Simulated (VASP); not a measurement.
# Sn2Ge (P-6m2) in VASP: further runs

Runs on Sn2Ge. Level: PBE. Tasks: single point, relaxation of cell and atoms.

Program: VASP 6.6.1. These are calculated values, not measurements. Logs are shortened: lines on timing, memory, paths and dates and some standing lists are left out, and cuts for length are marked.

### 1 The cell of the first run

Symmetry: P-6m2, No. 187, hexagonal system. The conventional cell has a = 4.029 Å, b = 4.029 Å, c = 6.602 Å, α = 90.00°, β = 90.00°, γ = 120.00°. Sn (site symmetry 3m) has 3 Ge at 2.84 Å and 2 Sn at 3.27 to 3.33 Å within 3.7 Å. Within 3.7 Å of Ge (site symmetry -6m2) lie 6 Sn at 2.84 Å.

The cell was generated, and may not be a known phase.

### 2 Single point, PBE

INCAR reads:

```
ALGO = Normal
EDIFF = 1E-6
ENCUT = 500
GGA = PE
GGA_COMPAT = F
ISIF = 2
ISMEAR = 0
LASPH = T
LCHARG = F
LREAL = F
LWAVE = F
NBANDS = 28
NELM = 120
PREC = Accurate
SIGMA = 0.2
```

KPOINTS reads:

```
k-points
0
Gamma
  6 6 3
```

POSCAR reads:

```
Sn2Ge
1.0
    4.0292958302      0.0000000030      0.0000000000
   -2.0146479176      3.4894725468      0.0000000000
    0.0000000000      0.0000000000      6.6022217078
Sn Ge
2 1
Direct
    0.6666666667      0.3333333333      0.7520509504
    0.6666666667      0.3333333333      0.2479490496
    0.0000000000      0.0000000000      0.0000000000
```

Potentials or basis: VASP PAW PBE potentials, release 64 (Sn_d, Ge_d).

Command:

```bash
> cat potpaw_PBE.64/Sn_d/POTCAR potpaw_PBE.64/Ge_d/POTCAR > POTCAR
> mpirun -np 1 vasp_std > vasp.out
```

OUTCAR:

```text
EDIFF = 1E-6
   ENCUT = 500
   GGA = PE
   ISIF = 2
   ISMEAR = 0
   LASPH = T
   LREAL = F
   NELM = 120
   PREC = Accurate

 ion  position               nearest neighbor table
   1  0.667  0.333  0.752-   3 2.84   3 2.84   3 2.84   2 3.27   2 3.33
   2  0.667  0.333  0.248-   3 2.84   3 2.84   3 2.84   1 3.27   1 3.33
   3  0.000  0.000  0.000-   1 2.84   2 2.84   1 2.84   2 2.84   1 2.84   2 2.84

  LATTYP: Found a hexagonal cell.
 ALAT       =     4.0292958302
 C/A-ratio  =     1.6385547217

  Lattice vectors:

 A1 = (   4.0292958302,   0.0000000030,   0.0000000000)
 A2 = (  -2.0146479176,   3.4894725468,   0.0000000000)
 A3 = (   0.0000000000,   0.0000000000,   6.6022217078)

Analysis of symmetry for initial positions (statically):
=====================================================================
 Subroutine PRICEL returns:
 Original cell was already a primitive cell.

 Routine SETGRP: Setting up the symmetry group for a
 hexagonal supercell.

 Subroutine GETGRP returns: Found 12 space group operations
 (whereof 12 operations were pure point group operations)
 out of a pool of 24 trial point group operations.

The static configuration has the point symmetry D_3h.

Analysis of symmetry for dynamics (positions and initial velocities):
=====================================================================
 Subroutine PRICEL returns:
 Original cell was already a primitive cell.

 Routine SETGRP: Setting up the symmetry group for a
 hexagonal supercell.

 Subroutine GETGRP returns: Found 12 space group operations
 (whereof 12 operations were pure point group operations)
 out of a pool of 24 trial point group operations.

The dynamic configuration has the point symmetry D_3h.

 Subroutine INISYM returns: Found 12 space group operations
 (whereof 12 operations are pure point group operations),
 and found     1 'primitive' translations

----------------------------------------------------------------------------------------

                                     Primitive cell

  volume of cell :      92.8280

  direct lattice vectors                    reciprocal lattice vectors
     4.029295830  0.000000003  0.000000000     0.248182323  0.143288131  0.000000000
    -2.014647918  3.489472547  0.000000000    -0.000000000  0.286576262  0.000000000
     0.000000000  0.000000000  6.602221708     0.000000000  0.000000000  0.151464165

  length of vectors
     4.029295830  4.029295830  6.602221708     0.286576262  0.286576262  0.151464165

  position of ions in fractional coordinates (direct lattice)
     0.666666667  0.333333333  0.752050950
     0.666666667  0.333333333  0.247949050
     0.000000000  0.000000000  0.000000000

  ion indices of the primitive-cell ions
   primitive index   ion index
                 1           1
                 2           2
                 3           3

----------------------------------------------------------------------------------------

 KPOINTS: k-points

Automatic generation of k-mesh.
 Grid dimensions read from file:
 generate k-points for:    6    6    3

 Generating k-lattice:

  Cartesian coordinates                     Fractional coordinates (reciprocal lattice)
     0.041363721  0.023881355  0.000000000     0.166666667  0.000000000  0.000000000
    -0.000000000  0.047762710  0.000000000    -0.000000000  0.166666667  0.000000000
     0.000000000  0.000000000  0.050488055     0.000000000  0.000000000  0.333333333

  Length of vectors
     0.047762710  0.047762710  0.050488055

  Shift w.r.t. Gamma in fractional coordinates (k-lattice)
     0.000000000  0.000000000  0.000000000

 Subroutine IBZKPT returns following result:
 ===========================================

 Found     14 irreducible k-points:

 Following reciprocal coordinates:
            Coordinates               Weight
  0.000000  0.000000  0.000000      1.000000
  0.166667  0.000000  0.000000      6.000000
  0.333333  0.000000  0.000000      6.000000
  0.500000  0.000000  0.000000      3.000000
  0.166667  0.166667  0.000000      6.000000
  0.333333  0.166667  0.000000     12.000000
  0.333333  0.333333  0.000000      2.000000
  0.000000  0.000000  0.333333      2.000000
  0.166667  0.000000  0.333333     12.000000
  0.333333  0.000000  0.333333     12.000000
  0.500000  0.000000  0.333333      6.000000
  0.166667  0.166667  0.333333     12.000000
  0.333333  0.166667  0.333333     24.000000
  0.333333  0.333333  0.333333      4.000000
   k-points           NKPTS =     14   k-points in BZ     NKDIM =     14   number of bands    NBANDS=     28
   number of dos      NEDOS =    301   number of ions     NIONS =      3
   total plane-waves  NPLWV =  43200
   dimension x,y,z NGX =    30 NGY =   30 NGZ =   48
   dimension x,y,z NGXF=    60 NGYF=   60 NGZF=   96
   ions per type =               2   1
   NGX,Y,Z   is equivalent  to a cutoff of  12.38, 12.38, 12.09 a.u.
   NGXF,Y,Z  is equivalent  to a cutoff of  24.76, 24.76, 24.17 a.u.
 SYSTEM =  unknown system
   PREC   = accura    normal or accurate (medium, high low for compatibility)
   ISTART =      0    job   : 0-new  1-cont  2-samecut
   ICHARG =      2    charge: 1-file 2-atom 10-const
   ISPIN  =      1    spin polarized calculation?
   LNONCOLLINEAR =      F non collinear calculations
   LSORBIT =      F    spin-orbit coupling
   LASPH  =      T    aspherical Exc in radial PAW
   ENCUT  =  500.0 eV  36.75 Ry    6.06 a.u.   7.35  7.35 12.04*2*pi/ulx,y,z
   NELM   =    120;   NELMIN=  2; NELMDL= -5     # of ELM steps
   EDIFF  = 0.1E-05   stopping-criterion for ELM
   LREAL  =      F    real-space projection
   EDIFFG = 0.1E-04   stopping-criterion for IOM
   NSW    =      0    number of steps for IOM
   IBRION =     -1    ionic relax: 0-MD 1-quasi-New 2-CG
   NFREE  =      0    steps in history (QN), initial steepest desc. (CG)
   ISIF   =      2    stress and relaxation
   ISYM   =      2    0-nonsym 1-usesym 2-fastsym
   POTIM  = 0.5000    time-step for ionic-motion
   TEBEG  =    0.0;   TEEND  =   0.0 temperature during run
   PSTRESS=    0.0 pullay stress
   NELECT =      42.0000    total number of electrons
   NUPDOWN=      -1.0000    fix difference up-down
   EMIN   =  10.00;   EMAX   =-10.00  energy-range for DOS
   EFERMI =   0.00;   METHOD = LEGACY
   ISMEAR =     0;   SIGMA  =   0.20  broadening in eV -4-tet -1-fermi 0-gaus
   EFERMI_NEDOS =   21; number of points for ismear=-14 and -15
   IALGO  =     38    algorithm
   IMIX   =      4    mixing-type and parameters
     AMIX     =   0.40;   BMIX     =  1.00
     AMIX_MAG =   1.60;   BMIX_MAG =  1.00
  volume/ion in A,a.u.               =      30.94       208.81
  Fermi-wavevector in a.u.,A,eV,Ry     =   1.256796  2.375001 21.490907  1.579537
  Thomas-Fermi vector in A             =   2.390487
   LORBIT       =      0    0 simple, 1 ext, 2 COOP (PROOUT), +10 PAW based schemes
   GGA     = PE    functional components
   LHFCALC =     F    Hartree Fock is set to
   AEXX    =    0.0000 exact exchange contribution
   IVDW    =     0    specifies the selected vdW correction
   LEPSILON=     F    determine dielectric tensor
   LRPA    =     F    only Hartree local field effects (RPA)
 non-spin polarized calculation
 Gauss-broadening in eV      SIGMA  =   0.20
  energy-cutoff  :      500.00
  volume of cell :       92.83
 maximum number of plane-waves:      2394
 NGX is ok and might be reduce to    30

 number of electron      42.0000000 magnetization

 Free energy of the ion-electron system (eV)
  ---------------------------------------------------
  ext. energy  EPLUGINS =         0.00000000
  ---------------------------------------------------
  free energy    TOTEN  =       -11.62485018 eV

  energy without entropy =      -11.58891651  energy(sigma->0) =      -11.60688335

 E-fermi :   5.2795     XC(G=0):  -9.2084

 val. band max:        5.2032744506   @ k =   0.1667   0.0000   0.3333
 cond. band min:       5.3541365216   @ k =   0.3333   0.1667   0.3333
 fundamental gap:      0.1508620709
 Fermi energy:         5.2794804257

 k-point     1 :       0.0000    0.0000    0.0000
  band No.  band energies     occupation
      1     -19.1675      2.00000
      2     -19.1675      2.00000
      3     -19.1570      2.00000
      4     -19.1542      2.00000
      5     -19.1542      2.00000
      6     -16.2732      2.00000
[... 20 lines left out ...]
     27      11.6356      0.00000
     28      11.7565      0.00000

 k-point     2 :       0.1667    0.0000    0.0000
  band No.  band energies     occupation
      1     -19.1674      2.00000
      2     -19.1673      2.00000
      3     -19.1563      2.00000
      4     -19.1535      2.00000
      5     -19.1524      2.00000
      6     -16.2707      2.00000
[... 20 lines left out ...]
     27      11.1739      0.00000
     28      11.7489      0.00000

 k-point     3 :       0.3333    0.0000    0.0000
  band No.  band energies     occupation
      1     -19.1673      2.00000
      2     -19.1669      2.00000
      3     -19.1559      2.00000
      4     -19.1511      2.00000
      5     -19.1490      2.00000
      6     -16.2662      2.00000
[... 20 lines left out ...]
     27      11.1514      0.00000
     28      11.7626      0.00000

 k-point     4 :       0.5000    0.0000    0.0000
  band No.  band energies     occupation
      1     -19.1673      2.00000
      2     -19.1666      2.00000
      3     -19.1559      2.00000
      4     -19.1498      2.00000
      5     -19.1472      2.00000
      6     -16.2644      2.00000
[... 268 lines left out ...]
     27      11.0583      0.00000
     28      11.5905      0.00000

 k-point    13 :       0.3333    0.1667    0.3333
  band No.  band energies     occupation
      1     -19.1679      2.00000
      2     -19.1660      2.00000
      3     -19.1544      2.00000
      4     -19.1506      2.00000
      5     -19.1479      2.00000
      6     -16.2255      2.00000
[... 20 lines left out ...]
     27      10.3968      0.00000
     28      12.3872      0.00000

 k-point    14 :       0.3333    0.3333    0.3333
  band No.  band energies     occupation
      1     -19.1683      2.00000
      2     -19.1655      2.00000
      3     -19.1526      2.00000
      4     -19.1495      2.00000
      5     -19.1493      2.00000
      6     -16.2222      2.00000
[... 20 lines left out ...]
     27      11.5311      0.00000
     28      12.6117      0.00000

------------------------ aborting loop because EDIFF is reached ----------------------------------------

  FORCE on cell =-STRESS in cart. coord.  units (eV):
  Direction    XX          YY          ZZ          XY          YZ          ZX
  --------------------------------------------------------------------------------------
  -------------------------------------------------------------------------------------
  Total        0.3352096      0.3352096      0.0124742      0.0000000      0.0000000      0.0000000
  in kB        5.7855940      5.7855940      0.2153006      0.0000000      0.0000000      0.0000000
  external PRESSURE =       3.9288295 kB  Pullay stress =       0.0000000 kB

 VOLUME and BASIS-vectors are now :
 -----------------------------------------------------------------------------
  energy-cutoff  :      500.00
  volume of cell :       92.83
      direct lattice vectors                 reciprocal lattice vectors
     4.029295830  0.000000003  0.000000000     0.248182323  0.143288131  0.000000000
    -2.014647918  3.489472547  0.000000000    -0.000000000  0.286576262  0.000000000
     0.000000000  0.000000000  6.602221708     0.000000000  0.000000000  0.151464165

 POSITION                                       TOTAL-FORCE (eV/Angst)
 -----------------------------------------------------------------------------------
      2.01465      1.16316      4.96521        -0.000000     -0.000000     -0.060185
      2.01465      1.16316      1.63701        -0.000000      0.000000      0.060185
      0.00000      0.00000      0.00000         0.000000      0.000000      0.000000
 -----------------------------------------------------------------------------------
    total drift:                               -0.000000      0.000000      0.000000

  FREE ENERGIE OF THE ION-ELECTRON SYSTEM (eV)
  ---------------------------------------------------
  free  energy   TOTEN  =       -11.6248501818 eV

  energy  without entropy=      -11.5889165108  energy(sigma->0) =      -11.60688335
```

Wall time 46 s (1 thread of Intel Xeon 8481C, shared host); peak memory 0.2 GiB.

Results:

| Property | Result |
| --- | --- |
| Free energy | -11.6249 eV |
| Pressure | 0.4 GPa |
| Largest force | 0.060 eV/Å |
| Band gap on the k mesh | zero (bands 21 and 22 overlap by 1.87 eV) |

Forces on the atoms (eV/Å):
```
Sn   0.000  0.000 -0.060
Sn   0.000  0.000  0.060
Ge   0.000  0.000  0.000
```

Stress tensor (GPa, compression positive):
```
0.58 0.00 0.00
0.00 0.58 0.00
0.00 0.00 0.02
```

Caveat: spin-orbit coupling is left out, which moves the levels of the heavy elements.

### 3 Relaxation of cell and atoms, PBE

This run uses another cell than the first one, of 27.14 Å³/atom.

INCAR reads:

```
PREC = Accurate
ENCUT = 500
EDIFF = 1E-7
ISMEAR = 0
SIGMA = 0.2
LREAL = F
LASPH = T
NELM = 120
ALGO = Normal
ISIF = 3
LWAVE = F
LCHARG = F
GGA = PE
IBRION = 2
NSW = 36
EDIFFG = -0.08
GGA_COMPAT = F
NELMIN = 4
```

KPOINTS reads:

```
Automatic mesh
0
Gamma
  6 6 3
```

POSCAR reads:

```
Sn2Ge
1.0
    3.9336322500      0.0000000000      0.0000000000
   -1.9668161300      3.4066254600      0.0000000000
    0.0000000000      0.0000000000      6.0759123400
Sn Ge
2 1
Direct
    0.6666666700      0.3333333300      0.7926609100
    0.6666666700      0.3333333300      0.2073390900
    0.0000000000      0.0000000000      0.0000000000
```

Potentials or basis: VASP PAW PBE potentials, release 64 (Sn_d, Ge_d).

Command:

```bash
> cat potpaw_PBE.64/Sn_d/POTCAR potpaw_PBE.64/Ge_d/POTCAR > POTCAR
> mpirun -np 1 vasp_std > vasp.out
```

Run time: 5.6 min. Hardware: 1 thread of Intel Xeon 8481C, shared host; peak memory 0.21 GiB.

It converged, with:

```
Free energy                           : -11.6225 eV
Relaxed volume                        : 31.11 Å³/atom
Relaxed cell                          : a = 4.053 Å, b = 4.053 Å, c = 6.561 Å, α = 90.00°, β = 90.00°, γ = 120.00°
Space group after relaxing (to 0.1 Å) : P-6m2 (No. 187)
Energy gained by relaxing             : 722.9 meV/atom
Ionic steps                           : 14
Pressure after relaxing               : 0.0 GPa
Largest force after relaxing          : 0.014 eV/Å
Band gap on the k mesh                : zero (bands 21 and 22 overlap by 1.86 eV)
```

Forces on the atoms (eV/Å):
```
Sn   0.000  0.000  0.014
Sn   0.000  0.000 -0.014
Ge   0.000  0.000  0.000
```

Stress tensor (GPa, compression positive):
```
 0.07  0.00  0.00
 0.00  0.07  0.00
 0.00  0.00 -0.18
```

Step by step:
```
step  energy change (eV)  largest force (eV/Å)  pressure (GPa)  volume (Å³)
   1              0.0000                6.9496           22.19        81.42
   2             -0.5875                1.1375           -7.04       133.31
   3             -2.1149                0.1859           -1.95       102.39
   4             -2.1334                0.0240           -1.25       100.88
   5             -2.1408                0.1880           -0.34        99.12
   6             -2.1406                0.1398           -0.52        99.49
   7             -2.1459                0.1566           -0.36        98.50
   8             -2.1564                0.2032            0.20        95.58
   9             -2.1460                0.2195            1.68        89.91
  10             -2.1581                0.2274            0.57        94.07
  11             -2.1612                0.1712            0.40        93.93
  12             -2.1653                0.0092            0.00        93.52
  13             -2.1666                0.0096            0.00        93.47
  14             -2.1687                0.0142           -0.01        93.33
```

Final structure:
```xyz
3
Lattice="4.0527 0.0000 0.0000 -2.0264 3.5097 0.0000 0.0000 0.0000 6.5614" Properties=species:S:1:pos:R:3 pbc="T T T"
Sn    2.0264    1.1699    4.9230
Sn    2.0264    1.1699    1.6384
Ge    0.0000    0.0000    0.0000
```

Levels at points of the mesh, in eV from the Fermi level:
```tsv
k point	band 17	band 18	band 19	band 20	band 21	band 22	band 23	band 24	band 25
(0.00, 0.00, 0.00)	-7.24	-5.52	0.12	0.12	0.57	2.47	3.28	3.28	3.82
(0.50, 0.00, 0.00)	-7.38	-5.33	-3.17	-2.62	-1.59	-0.51	2.13	2.31	4.06
```

Caveat: spin-orbit coupling is left out, which moves the levels of the heavy elements.

The gap in the log of VASP goes by the Fermi energy; the results here count the filled bands.